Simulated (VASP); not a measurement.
Input of a VASP 6.6.1 run:

INCAR

```
SYSTEM = Sn4O7
PREC = Accurate ; ENCUT = 520
EDIFF = 1E-7 ; ISMEAR = 0
SIGMA = 0.05 ; LREAL = .FALSE.
LASPH = .TRUE. ; NELM = 100
ALGO = Normal ; ISIF = 2
LWAVE = .FALSE. ; LCHARG = .FALSE.
GGA = PE ; IVDW = 12
NBANDS = 60 ; NELECT = 96.0
KPAR = 4
```

The input KPOINTS:

```
regular mesh
0
G
  6 6 6
  0 0 0
```

POSCAR

```
Sn4O7
1.0
    3.2375465924      1.8691983966      4.2928880043
   -3.2375465924      1.8691983966      4.2928880043
    0.0000000000     -3.7383967932      4.2928880043
Sn O
4 7
Direct
    0.8647861010      0.8647861010      0.8647861010
    0.3647882246      0.3647882246      0.8647861258
    0.3647882246      0.8647861258      0.3647882246
    0.8647861258      0.3647882246      0.3647882246
    0.6211712003      0.1211725069      0.6211712003
    0.6211712003      0.6211712003      0.1211725069
    0.6084038764      0.6084038764      0.6084038764
    0.1211729409      0.1211729409      0.1211729409
    0.0439008551     -0.0893373250      0.5439027872
    0.1084008301      0.6084039388      0.1084008301
    0.6084039388      0.1084008301      0.1084008301
```

Potentials or basis: VASP PAW PBE potentials, release 64 (Sn_d, O).

Command:

```sh
$ cat potpaw_PBE.64/Sn_d/POTCAR potpaw_PBE.64/O/POTCAR > POTCAR
$ mpirun -np 4 vasp_std > vasp.out
```

Problem. Predict the dispersion energy per atom.

Solution. -0.200 eV.

Problem. What does it give for the largest force?

Solution. 11.786 eV/Å.

Forces in eV/Å, atoms in the order of the input:
```
Sn   -3.917 -10.960   1.851
Sn    2.395  -1.383   1.530
Sn    7.533   8.873   1.851
Sn   -1.475   0.852  -2.891
O    -2.205  -0.055  -0.103
O     0.121  -0.070   0.023
O    -0.563  -0.614  -0.066
O    -1.055   1.937  -0.103
O    -0.975   0.563  -2.076
O     0.250   0.795  -0.066
O    -0.109   0.063   0.050
```

Caveat: the cell carries a net charge on a neutralising background, which shifts energy and pressure; the cell differs from its parent crystal (atoms taken out, atom 9 moved 0.500 of the way to it and -0.600 Å across, host rigid).

Timing: the PBE+D3(BJ) single point behind this (11 atoms in its input) needed 3.8 min on 4 MPI ranks of Intel Xeon Platinum 8259CL (Skylake/Cascade Lake). The machine was shared, so the time is rough.
